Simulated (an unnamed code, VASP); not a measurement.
# MgSe: VASP beside the unnamed code

```
Mg Se
1.0
     0.00000    2.75378    2.75378
     2.75378    0.00000    2.75378
     2.75378    2.75378    0.00000
Mg Se
1 1
Cartesian
  2.7538 2.7538 2.7538
  0.0000 0.0000 0.0000
```

Change from the starting cell: species swapped into the GeAs type (I4mm, No. 107).

Alike in both runs: functional PBE; k mesh 8 × 8 × 8; occupations gaussian, width 0.02 eV; no spin polarisation.

The unnamed code relaxed the structure, and its values are those at the end. VASP's run is a single point on that final structure, the one shown.

```csv
,VASP,unnamed code
version,VASP 6.6.1,unnamed code
potentials or method,"VASP PAW PBE potentials, release 64 (Mg, Se), cutoff 600 eV","scalar-relativistic, plane waves, PAW"
valence electrons in the cell,8,26
```

The unnamed code gave:

| Property | Result |
| --- | --- |
| gap on the k mesh at the Fermi level (eV) | 1.77 |
| least direct gap on the mesh (eV) | 2.40 |
| pressure (GPa) | 0.0 |

Problem. What did VASP give for the same quantities?

Solution. gap on the k mesh at the Fermi level (eV): 1.75; least direct gap on the mesh (eV): 2.39; pressure (GPa): -0.1.

VASP's potentials hold 8 valence electrons a cell and the unnamed code's 26, so a difference there can come from the potentials and not from the codes.

Cost of the runs:

- unnamed code: 1.8 s of wall time on 1 thread of an AMD EPYC 9R45 (Zen 5), started by `dft run input.yaml --threads 1 --pin off --max-ram 2560MiB --backend cpu --events-out ev --progress --plain --runs-dir out`.

Each time is that of a single run on a host shared with other jobs, which can slow it. The unnamed code's time covers its whole relaxation, of 3 steps. The unnamed code was a development build. These times show the scale of the cost.
